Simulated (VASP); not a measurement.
C: relaxation of the atoms with PBEsol

Crystal: C.

```
C
1.0
     0.01989    1.77007    1.77007
     1.77007    0.01989    1.77007
     1.77007    1.77007    0.01989
C
2
Direct
  0.00019 0.00019 0.00019
  0.24981 0.24981 0.24981
```

This cell differs from its parent crystal: strained cell.

```yaml
Program: VASP 6.6.1
Task: relaxation of the atoms
Functional: PBEsol
Potentials_or_basis: VASP PAW PBE potentials, release 64 (C)
Cutoff: 520 eV
k_mesh: 9 × 9 × 9
Occupations: gaussian, width 0.02 eV
Spin: no spin polarisation
Dipole_correction: no
Further_INCAR_settings: ALGO = Normal; EDIFF = 1e-07; IBRION = 2; EDIFFG = -0.002; NSW = 60
```

| Quantity | Value |
| --- | --- |
| Energy gained by relaxing | 0.0 meV/atom |
| Ionic steps | 3 |
| Pressure after relaxing | 14.9 GPa |
| Band gap on the k mesh | 4.09 eV (least direct gap 5.29 eV) |

Stress tensor (GPa, compression positive):
```
14.92 -6.88 -6.88
-6.88 14.92 -6.88
-6.88 -6.88 14.92
```

Final structure:
```cif
data_structure
_symmetry_space_group_name_H-M 'P 1'
_symmetry_Int_Tables_number 1
_cell_length_a 2.5033
_cell_length_b 2.5033
_cell_length_c 2.5033
_cell_angle_alpha 59.256
_cell_angle_beta 59.256
_cell_angle_gamma 59.256
_cell_volume 10.90
loop_
_atom_site_label
_atom_site_type_symbol
_atom_site_fract_x
_atom_site_fract_y
_atom_site_fract_z
_atom_site_occupancy
C1 C 0.00020 0.00020 0.00020 1
C2 C 0.24980 0.24980 0.24980 1
```

Levels at points of the mesh, in eV from the valence-band top:
| k point | band 1 | band 2 | band 3 | band 4 | band 5 | band 6 | band 7 | band 8 |
| --- | --- | --- | --- | --- | --- | --- | --- | --- |
| (0.00, 0.00, 0.00) | -22.09 | -0.09 | 0.00 | 0.00 | 5.29 | 5.78 | 5.78 | 14.27 |

Run time: 20 s on 1 thread of Intel Xeon 8259CL, with other jobs on the host, peak memory 0.12 GiB.

Caveat: the cell differs from its parent crystal (strained cell); the PAW data sets were made with another functional, which shifts forces and pressure a little. A k mesh can miss the band edges.
